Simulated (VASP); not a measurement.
Write the native input for VASP 6.6.1 that does the following.

```
Task                   : single point
Functional             : r2SCAN
Potentials or basis    : VASP PAW PBE potentials, release 64 (Sr_sv, Cl)
Cutoff                 : 520 eV
k mesh                 : 6 × 6 × 6
Occupations            : gaussian, width 0.01 eV
Spin                   : no spin polarisation
Dipole correction      : no
Further INCAR settings : ALGO = Normal; EDIFF = 1e-06; NBANDS = 19
```

The system is SrCl2.

```
Sr Cl
1.0
     0.00000    3.63161    3.43657
     3.63161    0.00000    3.43657
     3.63161    3.63161    0.00000
Sr Cl
1 2
Direct
  0.00000 0.00000 0.00000
  0.25000 0.25000 0.25000
  0.75000 0.75000 0.75000
```

This cell differs from its parent crystal: epitaxial xy strain +3.8%.

The input as run:

POSCAR

```
SrCl2
1.0
    0.0000000000      3.6316109723      3.4365666580
    3.6316109723      0.0000000000      3.4365666580
    3.6316109723      3.6316109723      0.0000000000
Sr Cl
1 2
Direct
    0.0000000000      0.0000000000      0.0000000000
    0.2500000000      0.2500000000      0.2500000000
    0.7500000000      0.7500000000      0.7500000000
```

INCAR.step1

```
PREC = Accurate
ENCUT = 520
ISMEAR = 0
SIGMA = 0.01
LREAL = F
LASPH = T
NELM = 80
NBANDS = 19
GGA = PE
ALGO = Normal
EDIFF = 1E-4
LWAVE = T
LCHARG = F
```

INCAR.step2

```
PREC = Accurate
ENCUT = 520
EDIFF = 1E-6
ISMEAR = 0
SIGMA = 0.01
LREAL = F
LASPH = T
NELM = 80
ALGO = Normal
ISIF = 2
LWAVE = F
LCHARG = F
METAGGA = R2SCAN
LMIXTAU = T
NBANDS = 19
ISTART = 1
```

KPOINTS

```
regular mesh
0
Gamma
  6 6 6
```

Potentials or basis: VASP PAW PBE potentials, release 64 (Sr_sv, Cl).

Command:

```console
$ cat potpaw_PBE.64/Sr_sv/POTCAR potpaw_PBE.64/Cl/POTCAR > POTCAR
$ cp INCAR.step1 INCAR
$ mpirun -np 1 vasp_std > vasp.out
$ cp INCAR.step2 INCAR
$ mpirun -np 1 vasp_std > vasp.out
```

It gave:

* Pressure: -1.9 GPa
* Band gap on the k mesh: 5.42 eV (least direct gap 5.69 eV)

Caveat: the cell differs from its parent crystal (epitaxial xy strain +3.8%); the PAW data sets were made with another functional, which shifts forces and pressure a little.

It took 2.8 min on 1 thread of AMD EPYC 7R13 (shared host), peak memory 0.27 GiB.
